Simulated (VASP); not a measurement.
A run of VASP 6.6.1 is set up as follows.

File INCAR:

```
  PREC = Accurate
  ENCUT = 520
  EDIFF = 1E-6
  ISMEAR = 0
  SIGMA = 0.1
  LREAL = Auto
  LASPH = T
  NELM = 80
  ALGO = Normal
  ISIF = 2
  LWAVE = F
  LCHARG = F
  GGA = PE
  IVDW = 12
  NBANDS = 64
```

File KPOINTS:

```
regular mesh
0
Gamma
  4 4 4
```

File POSCAR:

```
H6C2O
1.0
    5.4108092223      0.0000000000      0.0227898491
    0.0000000000      6.8858183677      0.0000000000
   -1.7212573068      0.0000000000      7.9725589319
H C O
24 8 4
Direct
    0.9517955521      0.0124167236      0.1775621378
    0.9517955521      0.9875832764      0.6775621378
    0.9130626803      0.1565405725      0.4351347179
    0.9130626803      0.8434594275      0.9351347179
    0.4866120791      0.1261787856      0.4409075987
    0.4866120791      0.8738212144      0.9409075987
    0.5819697971      0.3733920634      0.4531212511
    0.5819697971      0.6266079366      0.9531212511
    0.6422525374      0.3638340119      0.7651007813
    0.6422525374      0.6361659881      0.2651007813
    0.5569707061      0.1136898163      0.7562682431
    0.5569707061      0.8863101837      0.2562682431
    0.3294160894      0.2902453520      0.6690623845
    0.3294160894      0.7097546480      0.1690623845
    0.0325688034      0.4216201292      0.2296144601
    0.0325688034      0.5783798708      0.7296144601
    0.8206313684      0.3108315794      0.0610348004
    0.8206313684      0.6891684206      0.5610348004
    0.1871042266      0.1571690312      0.9626224543
    0.1871042266      0.8428309688      0.4626224543
    0.4002906457      0.2699397778      0.1314754846
    0.4002906457      0.7300602222      0.6314754846
    0.2134762442      0.4138424798      0.9712332086
    0.2134762442      0.5861575202      0.4712332086
    0.0058819043      0.2941142877      0.1467909537
    0.0058819043      0.7058857123      0.6467909537
    0.6072874074      0.2333020024      0.5202628522
    0.6072874074      0.7666979976      0.0202628522
    0.5299816093      0.2517249308      0.6875410285
    0.5299816093      0.7482750692      0.1875410285
    0.2141086171      0.2824748247      0.0475882876
    0.2141086171      0.7175251753      0.5475882876
    0.0023222727      0.1277581132      0.2518823863
    0.0023222727      0.8722418868      0.7518823863
    0.8679674594      0.1766380961      0.5468969693
    0.8679674594      0.8233619039      0.0468969693
```

Potentials or basis: VASP PAW PBE potentials, release 64 (H, C, O).

Launch:

```console
$ cat potpaw_PBE.64/H/POTCAR potpaw_PBE.64/C/POTCAR potpaw_PBE.64/O/POTCAR > POTCAR
$ mpirun -np 1 vasp_std > vasp.out
```

What does it give for the pressure?

0.0 GPa.

What does it give for the band gap on the k mesh?

5.70 eV (least direct gap 5.75 eV).

What does it give for the largest force?

0.135 eV/Å.

Forces on the atoms (eV/Å):
```
H   -0.014 -0.094 -0.024
H   -0.014  0.094 -0.024
H    0.059 -0.017 -0.054
H    0.059  0.017 -0.054
H   -0.018 -0.018 -0.014
H   -0.018  0.018 -0.014
H   -0.007  0.024 -0.018
H   -0.007 -0.024 -0.018
H    0.009  0.018  0.016
H    0.009 -0.018  0.016
H   -0.001 -0.021  0.010
H   -0.001  0.021  0.010
H   -0.016  0.000  0.000
H   -0.016  0.000  0.000
H    0.000  0.010  0.013
H    0.000 -0.010  0.013
H   -0.023  0.014 -0.019
H   -0.023 -0.014 -0.019
H    0.003 -0.020 -0.014
H    0.003  0.020 -0.014
H    0.004 -0.002  0.019
H    0.004  0.002  0.019
H    0.007  0.031 -0.019
H    0.007 -0.031 -0.019
C    0.037  0.115 -0.057
C    0.037 -0.115 -0.057
C   -0.108  0.029 -0.011
C   -0.108 -0.029 -0.011
C   -0.008  0.011  0.012
C   -0.008 -0.011  0.012
C   -0.009 -0.007 -0.015
C   -0.009  0.007 -0.015
O   -0.020 -0.053  0.111
O   -0.020  0.053  0.111
O    0.107 -0.051  0.065
O    0.107  0.051  0.065
```

A k mesh can miss the band edges. Expect the measured gap to be larger: semilocal functionals such as PBE lack the derivative discontinuity.

Cost: the PBE+D3(BJ) single point behind this (36 atoms in its input) took 17 min on one MPI rank of Intel Xeon (Emerald Rapids). The host was shared with other jobs, which can slow a run.
